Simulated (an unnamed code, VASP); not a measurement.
# Two plane-wave programs on CaCu3C2

```xyz
6
Lattice="-2.6615 2.6615 3.5432 2.6615 -2.6615 3.5432 2.6615 2.6615 -3.5432" Properties=species:S:1:pos:R:3 pbc="T T T"
Ca    0.0000    0.0000    0.0000
Cu    0.0000    2.6615    0.0000
Cu    2.6615    0.0000    0.0000
Cu    0.0000    0.0000    3.5432
C     0.0000    2.6615    1.7716
C     2.6615    0.0000    1.7716
```

Alike in both runs: functional PBE; k mesh 4 × 4 × 4; occupations gaussian, width 0.1 eV; no spin polarisation.

The unnamed code relaxed the structure, and its values are those at the end. VASP's run is a single point on that final structure, the one shown.

|  | VASP | unnamed code |
| --- | --- | --- |
| version | VASP 6.6.1 | unnamed code |
| potentials or method | VASP PAW PBE potentials, release 64 (Ca_sv, Cu, C) | scalar-relativistic, plane waves, PAW |
| plane-wave cutoff (eV) | 520 | 420 |
| valence electrons in the cell | 51 | 75 |

|  | VASP | unnamed code | unnamed code less VASP |
| --- | --- | --- | --- |
| gap on the k mesh at the Fermi level (eV) | none | none | - |
| pressure (GPa) | 0.3 | 0.1 | -0.19 |

A gap of «none» marks a metal or a gap that the smearing closes. VASP's potentials hold 51 valence electrons a cell and the unnamed code's 75, so a difference there can come from the potentials and not from the codes.

The k mesh is coarse, so the values compare programs but aren't converged.

Run times:

|  | unnamed code | VASP |
| --- | --- | --- |
| wall time | 37 s | not given |
| run on | 1 thread | 1 core |
| processor | Arm Neoverse V1 | Intel Xeon Platinum 8488C (Sapphire Rapids) |
| launch command | `dft run input.yaml --threads 1 --pin off --max-ram 2560MiB --backend cpu --events-out ev --progress --plain --runs-dir out` | `mpirun -np 1 vasp_std > vasp.out` |

Each run was timed once on a host shared with other jobs, which can slow it. The unnamed code's time covers its whole relaxation, of 9 steps. The unnamed code was a development build. These times show the scale of the cost.
